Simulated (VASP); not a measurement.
Here is a VASP 6.6.1 calculation.

INCAR

```
SYSTEM = SiGe
  ALGO = Normal
  DIPOL = 0.5 0.5 0.500
  EDIFF = 1E-6
  ENCUT = 410
  GGA = CA
  GGA_COMPAT = .FALSE.
  IDIPOL = 3
  ISIF = 2
  ISMEAR = 0
  LASPH = .TRUE.
  LCHARG = .TRUE.
  LDIPOL = .TRUE.
  LELF = .TRUE.
  LREAL = .FALSE.
  LVACPOTAV = .TRUE.
  LVHAR = .TRUE.
  LWAVE = .FALSE.
  NBANDS = 16
  NELM = 120
  NELMDL = -8
  PREC = Accurate
  SIGMA = 0.1
```

The input KPOINTS:

```
k-points
0
G
  12 12 1
  0 0 0
```

The input POSCAR:

```
SiGe
1.0
    3.7310000000      0.0000000000      0.0000000000
   -1.8655000000      3.2311407815      0.0000000000
    0.0000000000      0.0000000000     28.0000000000
Si Ge
1 1
Direct
    0.3333333333      0.6666666667      0.5127500000
    0.6666666667      0.3333333333      0.4872500000
```

Potentials or basis: VASP PAW LDA potentials, release 64 (Si, Ge_d).

Run with:

```bash
$ cat potpaw_LDA.64/Si/POTCAR potpaw_LDA.64/Ge_d/POTCAR > POTCAR
$ mpirun -np 1 vasp_std > vasp.out
```

Question: Predict the band gap on the k mesh.

Answer: 0.06 eV.

Question: Predict the largest force.

Answer: 0.255 eV/Å.

Question: Predict the ionisation potential of the upper face.

Answer: 4.71 eV.

Forces on the atoms (eV/Å):
```
Si   0.000  0.000 -0.255
Ge   0.000  0.000  0.255
```

Caveat: semilocal functionals underestimate gaps, and a narrow one can read as zero.

Time and hardware: the LDA single point behind this (2 atoms in its input) took 3.5 min of wall time on one MPI rank of Intel Xeon 8481C. The host was shared with other jobs.
